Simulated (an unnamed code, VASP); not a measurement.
## K3Al: VASP beside the unnamed code

```
K Al
1.0
     4.96152    0.00000    0.00000
     0.00000    4.96152    0.00000
     0.00000    0.00000    4.96152
K Al
3 1
Direct
  0.00000 0.50000 0.50000
  0.50000 0.00000 0.50000
  0.50000 0.50000 0.00000
  0.00000 0.00000 0.00000
```

Alike in both runs: task relaxation of cell and atoms; functional PBE; k mesh 4 × 4 × 4; occupations gaussian, width 0.1 eV; no spin polarisation.

|  | VASP | unnamed code |
| --- | --- | --- |
| version | VASP 6.6.1 | unnamed code |
| potentials or method | VASP PAW PBE potentials, release 64 (K_sv, Al), cutoff 600 eV | scalar-relativistic, plane waves, PAW |
| valence electrons in the cell | 30 | 30 |

|  | VASP | unnamed code | unnamed code less VASP |
| --- | --- | --- | --- |
| gap on the k mesh at the Fermi level, each at its own relaxed structure (eV) | none | none | - |
| relaxed volume (Å³/atom) | 47.51 | 46.18 | -1.329 |
| relaxed length of the cell vector where the two differ most in proportion (Å) | 5.749 | 5.695 | -0.0541 |

A gap of «none» marks a metal or a gap that the smearing closes.

Noted on VASP's run: the volume moved by over 15 %.

Cost of the runs:

|  | VASP | unnamed code |
| --- | --- | --- |
| wall time | not given | 9.7 s |
| run on | 1 core | 1 thread |
| processor | Intel Xeon 6975P-C (Granite Rapids) | Intel Xeon Platinum 8375C (Ice Lake) |
| launch command | `mpirun -np 1 vasp_std > vasp.out` | `dft run input.yaml --threads 1 --pin off --max-ram 2560MiB --backend cpu --events-out ev --progress --plain --runs-dir out` |

Each time is that of a single run on a host shared with other jobs, which can slow it. The unnamed code's time covers its whole relaxation, of 6 steps. The unnamed code was a development build. These times show the scale of the cost.
